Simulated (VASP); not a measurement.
# F (Im-3m) in VASP: single point with PBE

Aim: the single point of F with PBE.

All numbers are computed with VASP 6.6.1; they aren't measurements. Logs are shortened: lines on timing, memory, paths and dates and some standing lists are left out, and cuts for length are marked.

### Step 1. The cell of the first run

The structure is cubic, space group Im-3m (No. 229). The conventional cell has a = 2.163 Å, b = 2.163 Å, c = 2.163 Å, α = 90.00°, β = 90.00°, γ = 90.00°. Within 2.5 Å of F (site symmetry m-3m) lie 14 F at 1.87 to 2.16 Å.

### Step 2. Single point, PBE

Contents of INCAR:

```
ALGO = Normal
EDIFF = 1E-6
ENCUT = 600
GGA = PE
GGA_COMPAT = False
ISIF = 2
ISMEAR = -1
LASPH = True
LCHARG = False
LREAL = False
LWAVE = False
NBANDS = 10
NELM = 120
PREC = Accurate
SIGMA = 0.08
```

Contents of KPOINTS:

```
k-points
0
Gamma
  23 23 23
```

Contents of POSCAR:

```
F
1.0
   -1.0817456335      1.0817456335      1.0817456335
    1.0817456335     -1.0817456335      1.0817456335
    1.0817456335      1.0817456335     -1.0817456335
F
1
Direct
    0.0000000000      0.0000000000      0.0000000000
```

Potentials or basis: VASP PAW PBE potentials, release 64 (F).

Command:

```console
> cat potpaw_PBE.64/F/POTCAR > POTCAR
> mpirun -np 1 vasp_std > vasp.out
```

OUTCAR:

```text
EDIFF = 1E-6
   ENCUT = 600
   GGA = PE
   ISIF = 2
   ISMEAR = -1
   LASPH = True
   LREAL = False
   NELM = 120
   PREC = Accurate

 ion  position               nearest neighbor table
   1  0.000  0.000  0.000-

  LATTYP: Found a body centered cubic cell.
 ALAT       =     2.1634912670

  Lattice vectors:

 A1 = (  -1.0817456335,   1.0817456335,   1.0817456335)
 A2 = (   1.0817456335,  -1.0817456335,   1.0817456335)
 A3 = (   1.0817456335,   1.0817456335,  -1.0817456335)

Analysis of symmetry for initial positions (statically):
=====================================================================
 Subroutine PRICEL returns:
 Original cell was already a primitive cell.

 Routine SETGRP: Setting up the symmetry group for a
 body centered cubic supercell.

 Subroutine GETGRP returns: Found 48 space group operations
 (whereof 48 operations were pure point group operations)
 out of a pool of 48 trial point group operations.

The static configuration has the point symmetry O_h .

Analysis of symmetry for dynamics (positions and initial velocities):
=====================================================================
 Subroutine PRICEL returns:
 Original cell was already a primitive cell.

 Routine SETGRP: Setting up the symmetry group for a
 body centered cubic supercell.

 Subroutine GETGRP returns: Found 48 space group operations
 (whereof 48 operations were pure point group operations)
 out of a pool of 48 trial point group operations.

The dynamic configuration has the point symmetry O_h .

 Subroutine INISYM returns: Found 48 space group operations
 (whereof 48 operations are pure point group operations),
 and found     1 'primitive' translations

----------------------------------------------------------------------------------------

                                     Primitive cell

  volume of cell :       5.0633

  direct lattice vectors                    reciprocal lattice vectors
    -1.081745633  1.081745633  1.081745633     0.000000000  0.462215871  0.462215871
     1.081745633 -1.081745633  1.081745633     0.462215871  0.000000000  0.462215871
     1.081745633  1.081745633 -1.081745633     0.462215871  0.462215871  0.000000000

  length of vectors
     1.873638398  1.873638398  1.873638398     0.653671953  0.653671953  0.653671953

  position of ions in fractional coordinates (direct lattice)
     0.000000000  0.000000000  0.000000000
[... 78 lines left out ...]
   EDIFFG = 0.1E-04   stopping-criterion for IOM
   NSW    =      0    number of steps for IOM
   IBRION =     -1    ionic relax: 0-MD 1-quasi-New 2-CG
   NFREE  =      0    steps in history (QN), initial steepest desc. (CG)
   ISIF   =      2    stress and relaxation
   ISYM   =      2    0-nonsym 1-usesym 2-fastsym
   POTIM  = 0.5000    time-step for ionic-motion
   TEBEG  =    0.0;   TEEND  =   0.0 temperature during run
   PSTRESS=    0.0 pullay stress
   NELECT =       7.0000    total number of electrons
   NUPDOWN=      -1.0000    fix difference up-down
   EMIN   =  10.00;   EMAX   =-10.00  energy-range for DOS
   EFERMI =   0.00;   METHOD = LEGACY
   ISMEAR =    -1;   SIGMA  =   0.08  broadening in eV -4-tet -1-fermi 0-gaus
   EFERMI_NEDOS =   21; number of points for ismear=-14 and -15
   IALGO  =     38    algorithm
   IMIX   =      4    mixing-type and parameters
     AMIX     =   0.40;   BMIX     =  1.00
     AMIX_MAG =   1.60;   BMIX_MAG =  1.00
  volume/ion in A,a.u.               =       5.06        34.17
  Fermi-wavevector in a.u.,A,eV,Ry     =   1.823738  3.446364 45.253236  3.326019
  Thomas-Fermi vector in A             =   2.879619
   LORBIT       =      0    0 simple, 1 ext, 2 COOP (PROOUT), +10 PAW based schemes
   GGA     = PE    functional components
   LHFCALC =     F    Hartree Fock is set to
   AEXX    =    0.0000 exact exchange contribution
   IVDW    =     0    specifies the selected vdW correction
   LEPSILON=     F    determine dielectric tensor
   LRPA    =     F    only Hartree local field effects (RPA)
 non-spin polarized calculation
  energy-cutoff  :      600.00
  volume of cell :        5.06
 maximum number of plane-waves:       177
   NGX =  7   NGY =  7   NGZ =  7

 number of electron       7.0000000 magnetization

 Free energy of the ion-electron system (eV)
  ---------------------------------------------------
  ext. energy  EPLUGINS =         0.00000000
  ---------------------------------------------------
  free energy    TOTEN  =         0.91158479 eV

  energy without entropy =        0.93769372  energy(sigma->0) =        0.92463926

 E-fermi :   5.9540     XC(G=0): -14.5854

 val. band max:        5.9469582653   @ k =  -0.2609   0.3913   0.0870
 cond. band min:       5.9556504243   @ k =   0.1304   0.0870   0.0870
 fundamental gap:      0.0086921590
 Fermi energy:         5.9539673082

 k-point     1 :       0.0000    0.0000    0.0000
  band No.  band energies     occupation
      1     -23.3768      2.00000
      2       7.2442      0.00000
      3       7.2442      0.00000
      4       7.2442      0.00000
      5      29.9289      0.00000
      6      52.3006      0.00000
      7      52.3006      0.00000
      8      52.3006      0.00000
      9      57.2326      0.00000
     10      57.2326      0.00000
[... 287 lines left out ...]
 k-point    24 :       0.0870    0.0870    0.0000
  band No.  band energies     occupation
      1     -22.4087      2.00000
      2       5.0572      1.99997
      3       6.6928      0.00019
      4       6.9892      0.00000
      5      31.3275      0.00000
      6      45.1492      0.00000
      7      46.6310      0.00000
      8      53.4938      0.00000
      9      55.0247      0.00000
     10      57.6672      0.00000

 [... further k-points ...]

------------------------ aborting loop because EDIFF is reached ----------------------------------------

  FORCE on cell =-STRESS in cart. coord.  units (eV):
  Direction    XX          YY          ZZ          XY          YZ          ZX
  --------------------------------------------------------------------------------------
  -------------------------------------------------------------------------------------
  Total        6.9270992      6.9270992      6.9270992      0.0000000      0.0000000      0.0000000
  in kB     2191.9293279   2191.9293279   2191.9293279      0.0000000      0.0000000      0.0000000
  external PRESSURE =    2191.9293279 kB  Pullay stress =       0.0000000 kB

 VOLUME and BASIS-vectors are now :
 -----------------------------------------------------------------------------
  energy-cutoff  :      600.00
  volume of cell :        5.06
      direct lattice vectors                 reciprocal lattice vectors
    -1.081745633  1.081745633  1.081745633     0.000000000  0.462215871  0.462215871
     1.081745633 -1.081745633  1.081745633     0.462215871  0.000000000  0.462215871
     1.081745633  1.081745633 -1.081745633     0.462215871  0.462215871  0.000000000

 POSITION                                       TOTAL-FORCE (eV/Angst)
 -----------------------------------------------------------------------------------
      0.00000      0.00000      0.00000         0.000000     -0.000000      0.000000
 -----------------------------------------------------------------------------------
    total drift:                                0.000000      0.000000     -0.000000

  FREE ENERGIE OF THE ION-ELECTRON SYSTEM (eV)
  ---------------------------------------------------
  free  energy   TOTEN  =         0.9115847888 eV

  energy  without entropy=        0.9376937244  energy(sigma->0) =        0.92463926
```

OSZICAR:

```text
N       E                     dE             d eps       ncg     rms          rms(c)
DAV:   1     0.186885292727E+02    0.18689E+02   -0.46541E+03  7926   0.751E+02
DAV:   2     0.983695305566E+00   -0.17705E+02   -0.17097E+02  8188   0.146E+02
DAV:   3     0.847545851202E+00   -0.13615E+00   -0.13506E+00  8688   0.101E+01
DAV:   4     0.847500568333E+00   -0.45283E-04   -0.45282E-04  7816   0.234E-01
DAV:   5     0.847500549243E+00   -0.19089E-07   -0.18546E-07  8248   0.435E-03    0.193E+00
DAV:   6     0.906875189557E+00    0.59375E-01   -0.12076E-01  7468   0.314E+00    0.700E-01
DAV:   7     0.912164019523E+00    0.52888E-02   -0.31207E-02  7658   0.166E+00    0.188E-01
DAV:   8     0.911582483601E+00   -0.58154E-03   -0.61647E-04  7764   0.249E-01    0.101E-02
DAV:   9     0.911583703918E+00    0.12203E-05   -0.16325E-06  8318   0.155E-02    0.649E-03
DAV:  10     0.911584712131E+00    0.10082E-05   -0.38211E-07  5618   0.700E-03    0.853E-04
DAV:  11     0.911584788795E+00    0.76664E-07   -0.48830E-08  3834   0.185E-03
   1 F= 0.91158479E+00 E0= 0.92463926E+00  d E =-.261089E-01
```

It took 11 s on 1 thread of Intel Xeon 8481C, shared host; peak memory 0.12 GiB.

What came out:

```yaml
Free_energy: 0.9116 eV
Pressure: 219.2 GPa
Band_gap_on_the_k_mesh: zero (an odd number of electrons rules out a gap without spin polarisation)
```

Caveat: the cell stands under pressure; an odd number of electrons without spin polarisation forces a metal; a magnetic or distorted state may lie lower.
